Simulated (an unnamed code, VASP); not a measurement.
**One calculation of Hf, two programs**

```
Hf
1.0
     6.30860    0.00000    0.00000
    -3.15430    5.46341    0.00000
     0.00000    0.00000   21.87524
Hf
12
Cartesian
  1.5772 0.9106 7.0000
  0.0000 3.6423 7.0000
  4.7315 0.9106 7.0000
  3.1543 3.6423 7.0000
  0.0000 1.8211 9.3741
  -1.5807 4.5824 9.3280
  3.1817 1.8094 9.3280
  1.5533 4.5350 9.3280
  1.6199 1.0210 11.9427
  -0.1170 3.6241 11.9427
  4.8057 0.8183 11.9427
  3.1543 3.6423 11.7914
```

Alike in both runs: task single point; functional PBEsol; dispersion D4; k mesh 6 × 6 × 1; occupations methfessel-paxton of order 1, width 0.1 eV; no spin polarisation.

|  | VASP | unnamed code |
| --- | --- | --- |
| version | VASP 6.6.1 | unnamed code |
| potentials or method | VASP PAW PBE potentials, release 64 (Hf_pv) | scalar-relativistic, plane waves, PAW |
| plane-wave cutoff (eV) | 400 | 420 |
| valence electrons in the cell | 120 | 312 |

```csv
,VASP,unnamed code,unnamed code less VASP
gap on the k mesh at the Fermi level (eV),none,none,-
rms of the force components (eV/Å),0.337,0.338,+0.0009
```

VASP's potentials were made for PBE, not for PBEsol, and the unnamed code warns of the same on its side. Atom by atom the forces differ by 0.017 eV/Å (rms over components). A gap of «none» marks a metal or a gap that the smearing closes. VASP's potentials hold 120 valence electrons a cell and the unnamed code's 312, so a difference there can come from the potentials and not from the codes.

Spin-orbit coupling is off throughout.

Time and hardware:

- unnamed code: 8.6 s of wall time on 1 NVIDIA H100 GPU, with 2 threads of an AMD EPYC 7R13 (Zen 3).

Each time is that of a single run on a shared host, so it is rough. A time includes anything else that the run computed. The unnamed code was a development build.
